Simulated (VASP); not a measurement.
# Fe (Im-3m) in VASP: notebook

Fe is run at these levels: PBEsol; tasks: single point.

Program: VASP 6.6.1. These are calculated values, not measurements. Logs are shortened: lines on timing, memory, paths and dates and some standing lists are left out, and cuts for length are marked.

## Step 1: The cell of the first run

The structure is cubic, space group Im-3m (No. 229). Conventional cell: a = 2.790 Å, b = 2.790 Å, c = 2.790 Å, α = 90.00°, β = 90.00°, γ = 90.00°. Within 3.2 Å of Fe (site symmetry m-3m) lie 14 Fe at 2.42 to 2.79 Å.

## Step 2: Single point, PBEsol

Contents of INCAR:

```
  PREC = Accurate
  ENCUT = 520
  EDIFF = 1E-7
  ISMEAR = 0
  SIGMA = 0.05
  LREAL = False
  LASPH = True
  NELM = 60
  ALGO = Normal
  ISIF = 2
  LWAVE = False
  LCHARG = False
  GGA = PS
  NBANDS = 10
```

Contents of KPOINTS:

```
Automatic mesh
0
Gamma
  22 22 22
```

Contents of POSCAR:

```
Fe
1.0
   -1.3949057342      1.3949057342      1.3949057342
    1.3949057342     -1.3949057342      1.3949057342
    1.3949057342      1.3949057342     -1.3949057342
Fe
1
Direct
    0.0000000000      0.0000000000      0.0000000000
```

Potentials or basis: VASP PAW PBE potentials, release 64 (Fe).

On the command line:

```
$ cat potpaw_PBE.64/Fe/POTCAR > POTCAR
$ mpirun -np 1 vasp_std > vasp.out
```

OUTCAR:

```text
PREC = Accurate
   ENCUT = 520
   EDIFF = 1E-7
   ISMEAR = 0
   LREAL = False
   LASPH = True
   NELM = 60
   ISIF = 2
   GGA = PS

 ion  position               nearest neighbor table
   1  0.000  0.000  0.000-

  LATTYP: Found a body centered cubic cell.
 ALAT       =     2.7898114684

  Lattice vectors:

 A1 = (  -1.3949057342,   1.3949057342,   1.3949057342)
 A2 = (   1.3949057342,  -1.3949057342,   1.3949057342)
 A3 = (   1.3949057342,   1.3949057342,  -1.3949057342)

Analysis of symmetry for initial positions (statically):
=====================================================================
 Subroutine PRICEL returns:
 Original cell was already a primitive cell.

 Routine SETGRP: Setting up the symmetry group for a
 body centered cubic supercell.

 Subroutine GETGRP returns: Found 48 space group operations
 (whereof 48 operations were pure point group operations)
 out of a pool of 48 trial point group operations.

The static configuration has the point symmetry O_h .

Analysis of symmetry for dynamics (positions and initial velocities):
=====================================================================
 Subroutine PRICEL returns:
 Original cell was already a primitive cell.

 Routine SETGRP: Setting up the symmetry group for a
 body centered cubic supercell.

 Subroutine GETGRP returns: Found 48 space group operations
 (whereof 48 operations were pure point group operations)
 out of a pool of 48 trial point group operations.

The dynamic configuration has the point symmetry O_h .

 Subroutine INISYM returns: Found 48 space group operations
 (whereof 48 operations are pure point group operations),
 and found     1 'primitive' translations

----------------------------------------------------------------------------------------

                                     Primitive cell

  volume of cell :      10.8566

  direct lattice vectors                    reciprocal lattice vectors
    -1.394905734  1.394905734  1.394905734     0.000000000  0.358447161  0.358447161
     1.394905734 -1.394905734  1.394905734     0.358447161  0.000000000  0.358447161
     1.394905734  1.394905734 -1.394905734     0.358447161  0.358447161  0.000000000

  length of vectors
     2.416047603  2.416047603  2.416047603     0.506920836  0.506920836  0.506920836

  position of ions in fractional coordinates (direct lattice)
     0.000000000  0.000000000  0.000000000

  ion indices of the primitive-cell ions
   primitive index   ion index
                 1           1

----------------------------------------------------------------------------------------

 KPOINTS: Automatic mesh

Automatic generation of k-mesh.
 Grid dimensions read from file:
 generate k-points for:   22   22   22

 Generating k-lattice:

  Cartesian coordinates                     Fractional coordinates (reciprocal lattice)
     0.000000000  0.016293053  0.016293053     0.045454545  0.000000000  0.000000000
     0.016293053  0.000000000  0.016293053     0.000000000  0.045454545  0.000000000
     0.016293053  0.016293053  0.000000000     0.000000000  0.000000000  0.045454545

  Length of vectors
     0.023041856  0.023041856  0.023041856

  Shift w.r.t. Gamma in fractional coordinates (k-lattice)
     0.000000000  0.000000000  0.000000000

 Subroutine IBZKPT returns following result:
 ===========================================

 Found    328 irreducible k-points:

 Following reciprocal coordinates:
            Coordinates               Weight
  0.000000  0.000000  0.000000      1.000000
  0.045455  0.000000  0.000000     12.000000
  0.090909  0.000000  0.000000     12.000000
  0.136364  0.000000  0.000000     12.000000
  0.181818  0.000000  0.000000     12.000000
  0.227273  0.000000  0.000000     12.000000
[... 16 lines left out ...]
  0.090909  0.090909  0.000000     24.000000
  0.136364  0.090909 -0.000000     48.000000
 [... further k-points ...]
   k-points           NKPTS =    328   k-points in BZ     NKDIM =    328   number of bands    NBANDS=     10
   number of dos      NEDOS =    301   number of ions     NIONS =      1
   total plane-waves  NPLWV =   5832
   dimension x,y,z NGX =    18 NGY =   18 NGZ =   18
   dimension x,y,z NGXF=    36 NGYF=   36 NGZF=   36
   ions per type =               1
   NGX,Y,Z   is equivalent  to a cutoff of  12.39, 12.39, 12.39 a.u.
   NGXF,Y,Z  is equivalent  to a cutoff of  24.77, 24.77, 24.77 a.u.
 SYSTEM =  unknown system
   PREC   = accura    normal or accurate (medium, high low for compatibility)
   ISTART =      0    job   : 0-new  1-cont  2-samecut
   ICHARG =      2    charge: 1-file 2-atom 10-const
   ISPIN  =      1    spin polarized calculation?
   LNONCOLLINEAR =      F non collinear calculations
   LSORBIT =      F    spin-orbit coupling
   LASPH  =      T    aspherical Exc in radial PAW
   ENCUT  =  520.0 eV  38.22 Ry    6.18 a.u.   4.49  4.49  4.49*2*pi/ulx,y,z
   NELM   =     60;   NELMIN=  2; NELMDL= -5     # of ELM steps
   EDIFF  = 0.1E-06   stopping-criterion for ELM
   LREAL  =      F    real-space projection
   EDIFFG = 0.1E-05   stopping-criterion for IOM
   NSW    =      0    number of steps for IOM
   IBRION =     -1    ionic relax: 0-MD 1-quasi-New 2-CG
   NFREE  =      0    steps in history (QN), initial steepest desc. (CG)
   ISIF   =      2    stress and relaxation
   ISYM   =      2    0-nonsym 1-usesym 2-fastsym
   POTIM  = 0.5000    time-step for ionic-motion
   TEBEG  =    0.0;   TEEND  =   0.0 temperature during run
   PSTRESS=    0.0 pullay stress
   NELECT =       8.0000    total number of electrons
   NUPDOWN=      -1.0000    fix difference up-down
   EMIN   =  10.00;   EMAX   =-10.00  energy-range for DOS
   EFERMI =   0.00;   METHOD = LEGACY
   ISMEAR =     0;   SIGMA  =   0.05  broadening in eV -4-tet -1-fermi 0-gaus
   EFERMI_NEDOS =   21; number of points for ismear=-14 and -15
   IALGO  =     38    algorithm
   IMIX   =      4    mixing-type and parameters
     AMIX     =   0.40;   BMIX     =  1.00
     AMIX_MAG =   1.60;   BMIX_MAG =  1.00
  volume/ion in A,a.u.               =      10.86        73.26
  Fermi-wavevector in a.u.,A,eV,Ry     =   1.478677  2.794294 29.748942  2.186486
  Thomas-Fermi vector in A             =   2.592929
   LORBIT       =      0    0 simple, 1 ext, 2 COOP (PROOUT), +10 PAW based schemes
   GGA     = PS    functional components
   LHFCALC =     F    Hartree Fock is set to
   AEXX    =    0.0000 exact exchange contribution
   IVDW    =     0    specifies the selected vdW correction
   LEPSILON=     F    determine dielectric tensor
   LRPA    =     F    only Hartree local field effects (RPA)
 non-spin polarized calculation
 Gauss-broadening in eV      SIGMA  =   0.05
  energy-cutoff  :      520.00
  volume of cell :       10.86
 maximum number of plane-waves:       321
 NGX is ok and might be reduce to    18

 number of electron       8.0000004 magnetization

 Free energy of the ion-electron system (eV)
  ---------------------------------------------------
  ext. energy  EPLUGINS =         0.00000000
  ---------------------------------------------------
  free energy    TOTEN  =        -8.47246053 eV

  energy without entropy =       -8.46817604  energy(sigma->0) =       -8.47031828

 E-fermi :   6.1915     XC(G=0): -13.5798

 val. band max:        6.1906280370   @ k =   0.0909   0.0909   0.0000
 cond. band min:       6.1959609465   @ k =  -0.2727   0.3182   0.1364
 fundamental gap:      0.0053329095
 Fermi energy:         6.1915383083

 k-point     1 :       0.0000    0.0000    0.0000
  band No.  band energies     occupation
      1      -2.5376      2.00000
      2       4.4839      2.00000
      3       4.4839      2.00000
      4       4.4839      2.00000
      5       6.1350      1.89014
      6       6.1350      1.89013
      7      31.4889      0.00000
      8      31.4889      0.00000
      9      31.4889      0.00000
     10      37.0283      0.00000

 k-point     2 :       0.0455    0.0000    0.0000
  band No.  band energies     occupation
      1      -2.4484      2.00000
      2       4.4566      2.00000
      3       4.4811      2.00000
      4       4.5350      2.00000
      5       6.1059      1.98456
      6       6.1371      1.87615
      7      30.9453      0.00000
      8      31.3821      0.00000
      9      31.4487      0.00000
     10      36.6771      0.00000

 k-point     3 :       0.0909    0.0000    0.0000
  band No.  band energies     occupation
      1      -2.1842      2.00000
      2       4.3776      2.00000
      3       4.4675      2.00000
      4       4.6858      2.00000
      5       6.0305      1.99999
      6       6.1440      1.82168
      7      29.5973      0.00000
      8      31.0042      0.00000
      9      31.3407      0.00000
     10      36.2145      0.00000

 k-point     4 :       0.1364    0.0000    0.0000
  band No.  band energies     occupation
      1      -1.7564      2.00000
      2       4.2546      2.00000
      3       4.4306      2.00000
      4       4.9289      2.00000
      5       5.9414      2.00000
      6       6.1564      1.67903
      7      27.8177      0.00000
      8      30.2996      0.00000
      9      31.1934      0.00000
     10      35.1168      0.00000
[... 222 lines left out ...]
 k-point    22 :       0.4545    0.0455   -0.0000
  band No.  band energies     occupation
      1       1.5145      2.00000
      2       3.2572      2.00000
      3       5.9634      2.00000
      4       6.1202      1.95650
      5       6.6919      0.00000
      6       7.7941      0.00000
      7      14.5312      0.00000
      8      24.5897      0.00000
      9      26.8748      0.00000
     10      30.8953      0.00000

 k-point    23 :       0.0909    0.0909    0.0000
  band No.  band energies     occupation
      1      -1.5058      2.00000
      2       4.2423      2.00000
      3       4.3168      2.00000
      4       5.1056      2.00000
      5       5.8724      2.00000
      6       6.1906      1.02054
      7      27.4672      0.00000
      8      28.6933      0.00000
      9      31.8974      0.00000
     10      33.4431      0.00000

 k-point    24 :       0.1364    0.0909   -0.0000
  band No.  band energies     occupation
      1      -0.9471      2.00000
      2       4.1031      2.00000
      3       4.2188      2.00000
      4       5.4463      2.00000
      5       5.8025      2.00000
      6       6.2313      0.26026
      7      25.7990      0.00000
      8      27.5150      0.00000
      9      31.7713      0.00000
     10      32.1821      0.00000

 [... further k-points ...]

------------------------ aborting loop because EDIFF is reached ----------------------------------------

  FORCE on cell =-STRESS in cart. coord.  units (eV):
  Direction    XX          YY          ZZ          XY          YZ          ZX
  --------------------------------------------------------------------------------------
  -------------------------------------------------------------------------------------
  Total       -1.2835314     -1.2835314     -1.2835314      0.0000000     -0.0000000      0.0000000
  in kB     -189.4185568   -189.4185568   -189.4185568      0.0000000     -0.0000000      0.0000000
  external PRESSURE =    -189.4185568 kB  Pullay stress =       0.0000000 kB

 VOLUME and BASIS-vectors are now :
 -----------------------------------------------------------------------------
  energy-cutoff  :      520.00
  volume of cell :       10.86
      direct lattice vectors                 reciprocal lattice vectors
    -1.394905734  1.394905734  1.394905734     0.000000000  0.358447161  0.358447161
     1.394905734 -1.394905734  1.394905734     0.358447161  0.000000000  0.358447161
     1.394905734  1.394905734 -1.394905734     0.358447161  0.358447161  0.000000000

 POSITION                                       TOTAL-FORCE (eV/Angst)
 -----------------------------------------------------------------------------------
      0.00000      0.00000      0.00000        -0.000000      0.000000      0.000000
 -----------------------------------------------------------------------------------
    total drift:                                0.000000      0.000000      0.000000

  FREE ENERGIE OF THE ION-ELECTRON SYSTEM (eV)
  ---------------------------------------------------
  free  energy   TOTEN  =        -8.4724605259 eV

  energy  without entropy=       -8.4681760429  energy(sigma->0) =       -8.47031828
```

Wall time 11 s (1 thread of Intel Xeon 6975P-C (Granite Rapids), shared host); peak memory 0.15 GiB.

Results:

- Free energy: -8.4725 eV
- Pressure: -18.9 GPa
- Band gap on the k mesh: zero (band 4 reaches 7.19 eV, above the bottom of band 5 at 5.17 eV)

Levels at points of the mesh, in eV from the Fermi level:
| k point | band 1 | band 2 | band 3 | band 4 | band 5 | band 6 | band 7 | band 8 |
| --- | --- | --- | --- | --- | --- | --- | --- | --- |
| (0.00, 0.00, 0.00) | -8.73 | -1.71 | -1.71 | -1.71 | -0.06 | -0.06 | 25.30 | 25.30 |
| (0.50, 0.00, 0.00) | -4.72 | -2.95 | -0.07 | 0.18 | 0.46 | 1.30 | 8.21 | 18.68 |
| (0.50, 0.50, 0.50) | -4.45 | -4.45 | 0.99 | 0.99 | 0.99 | 10.27 | 10.27 | 10.27 |

Caveat: the PAW data sets were made with another functional, which shifts forces and pressure a little; the run has no spin polarisation.

## Step 3: Single point, PBEsol, collinear spin, ferromagnetic start

This run uses another cell than the first one: it holds 2 atoms, not 1.

Contents of INCAR:

```
SYSTEM = Fe
PREC = Accurate
ENCUT = 520
EDIFF = 1E-7
ISMEAR = 0
SIGMA = 0.05
LREAL = .FALSE.
LASPH = .TRUE.
NELM = 150
ALGO = Normal
ISIF = 2
LWAVE = .FALSE.
LCHARG = .FALSE.
ISPIN = 2
MAGMOM = 2.5 2.5
LORBIT = 11
LMAXMIX = 4
GGA = PS
NBANDS = 19
```

Contents of KPOINTS:

```
regular mesh
0
G
  12 12 12
  0 0 0
```

Contents of POSCAR:

```
Fe
1.0
    2.7898114684      0.0000000000      0.0000000000
    0.0000000000      2.7898114684      0.0000000000
    0.0000000000      0.0000000000      2.7898114684
Fe
2
Direct
    0.0000000000      0.0000000000      0.0000000000
    0.5000000000      0.5000000000      0.5000000000
```

Potentials or basis: VASP PAW PBE potentials, release 64 (Fe).

On the command line:

```
$ cat potpaw_PBE.64/Fe/POTCAR > POTCAR
$ mpirun -np 1 vasp_std > vasp.out
```

OUTCAR:

```text
SYSTEM = Fe
   PREC = Accurate
   ENCUT = 520
   EDIFF = 1E-7
   ISMEAR = 0
   LREAL = .FALSE.
   LASPH = .TRUE.
   NELM = 150
   ISIF = 2
   ISPIN = 2
   LORBIT = 11
   GGA = PS

 ion  position               nearest neighbor table
   1  0.000  0.000  0.000-   2 2.42   2 2.42   2 2.42   2 2.42   2 2.42   2 2.42   2 2.42   2 2.42

   2  0.500  0.500  0.500-   1 2.42   1 2.42   1 2.42   1 2.42   1 2.42   1 2.42   1 2.42   1 2.42

  LATTYP: Found a simple cubic cell.
 ALAT       =     2.7898114684

  Lattice vectors:

 A1 = (   2.7898114684,   0.0000000000,   0.0000000000)
 A2 = (   0.0000000000,   2.7898114684,   0.0000000000)
 A3 = (   0.0000000000,   0.0000000000,   2.7898114684)

Analysis of symmetry for initial positions (statically):
=====================================================================
 Subroutine PRICEL returns following result:

  LATTYP: Found a body centered cubic cell.
 ALAT       =     2.7898114684
[... 12 lines left out ...]
 Subroutine GETGRP returns: Found 48 space group operations
 (whereof 48 operations were pure point group operations)
 out of a pool of 48 trial point group operations.

[... 1263 lines left out ...]

 [... further k-points ...]

------------------------ aborting loop because EDIFF is reached ----------------------------------------

  FORCE on cell =-STRESS in cart. coord.  units (eV):
  Direction    XX          YY          ZZ          XY          YZ          ZX
  --------------------------------------------------------------------------------------
  -------------------------------------------------------------------------------------
  Total       -0.1377393     -0.1377393     -0.1377393     -0.0000000     -0.0000000      0.0000000
  in kB      -10.1635173    -10.1635173    -10.1635173     -0.0000000     -0.0000000      0.0000000
  external PRESSURE =     -10.1635173 kB  Pullay stress =       0.0000000 kB

 VOLUME and BASIS-vectors are now :
 -----------------------------------------------------------------------------
  energy-cutoff  :      520.00
  volume of cell :       21.71
      direct lattice vectors                 reciprocal lattice vectors
     2.789811468  0.000000000  0.000000000     0.358447161  0.000000000  0.000000000
     0.000000000  2.789811468  0.000000000     0.000000000  0.358447161  0.000000000
     0.000000000  0.000000000  2.789811468     0.000000000  0.000000000  0.358447161

 POSITION                                       TOTAL-FORCE (eV/Angst)
 -----------------------------------------------------------------------------------
      0.00000      0.00000      0.00000         0.000000     -0.000000      0.000000
      1.39491      1.39491      1.39491        -0.000000      0.000000     -0.000000
 -----------------------------------------------------------------------------------
    total drift:                                0.000000      0.000000     -0.000000

  FREE ENERGIE OF THE ION-ELECTRON SYSTEM (eV)
  ---------------------------------------------------
  free  energy   TOTEN  =       -17.8412919947 eV

  energy  without entropy=      -17.8391589609  energy(sigma->0) =      -17.84022548

 total charge

# of ion       s       p       d       tot
------------------------------------------
    1        0.510   0.587   6.274   7.371
    2        0.510   0.587   6.274   7.371
--------------------------------------------------
tot          1.019   1.174  12.549  14.742

 magnetization (x)

# of ion       s       p       d       tot
------------------------------------------
    1       -0.013  -0.052   2.146   2.081
    2       -0.013  -0.052   2.146   2.081
--------------------------------------------------
tot         -0.026  -0.104   4.293   4.163
```

stdout:

```text
POSCAR found type information on POSCAR Fe
 POSCAR found :  1 types and       2 ions
 scaLAPACK will be used
 -----------------------------------------------------------------------------
|                                                                             |
|                                                                             |
|     You enforced a specific xc type in the INCAR file but a different       |
|     I HOPE YOU KNOW WHAT YOU ARE DOING!                                     |
|                                                                             |
 -----------------------------------------------------------------------------

 LDA part: xc-table for (Slater+PW92), standard interpolation
 POSCAR, INCAR and KPOINTS ok, starting setup
 FFT: planning ... GRIDC
 FFT: planning ... GRID_SOFT
 FFT: planning ... GRID
 WAVECAR not read
 entering main loop
```

Wall time 21 s (1 thread of Intel Xeon 6975P-C (Granite Rapids), shared host); peak memory 0.17 GiB.

What came out:

```
Free energy                                           : -17.8413 eV
Pressure                                              : -1.0 GPa
Net moment                                            : 4.20 μB per cell
Site moments                                          : Fe +2.08 μB
Valence electrons inside the program's atomic spheres : Fe 7.37
```

Levels at points of the mesh, in eV from the Fermi level:
Spin up:
```tsv
k point	band 6	band 7	band 8	band 9	band 10	band 11	band 12	band 13	band 14	band 15
(0.00, 0.00, 0.00)	-2.43	-1.08	-1.08	0.18	0.18	0.18	10.13	10.13	10.13	16.05
(0.50, 0.00, 0.00)	-1.96	-1.96	-1.96	-1.16	-1.16	0.28	0.28	17.58	17.58	17.58
(0.50, 0.50, 0.00)	-1.02	-0.87	-0.87	0.38	0.38	0.47	0.47	7.71	7.71	18.63
(0.50, 0.50, 0.50)	-3.45	-0.83	-0.83	-0.83	-0.83	8.87	8.87	8.87	8.87	8.87
```
Spin down:
```
           k point  band 2  band 3  band 4  band 5  band 6  band 7  band 8  band 9  band 10  band 11
(0.00, 0.00, 0.00)   -3.44   -3.44   -0.60   -0.60   -0.60    1.49    1.49    2.27     2.27     2.27
(0.50, 0.00, 0.00)   -4.28   -1.08   -1.08   -0.19   -0.19   -0.19   -0.19    0.79     0.79     2.51
(0.50, 0.50, 0.00)   -3.99   -1.96   -1.96    0.61    0.61    1.37    1.37    1.77     1.77     2.60
(0.50, 0.50, 0.50)   -2.09   -2.09   -2.09   -2.09   -2.09    1.82    1.82    1.82     1.82     9.82
```

Caveat: the PAW data sets were made with another functional, which shifts forces and pressure a little.

(Part 1 of 2 ends here.)
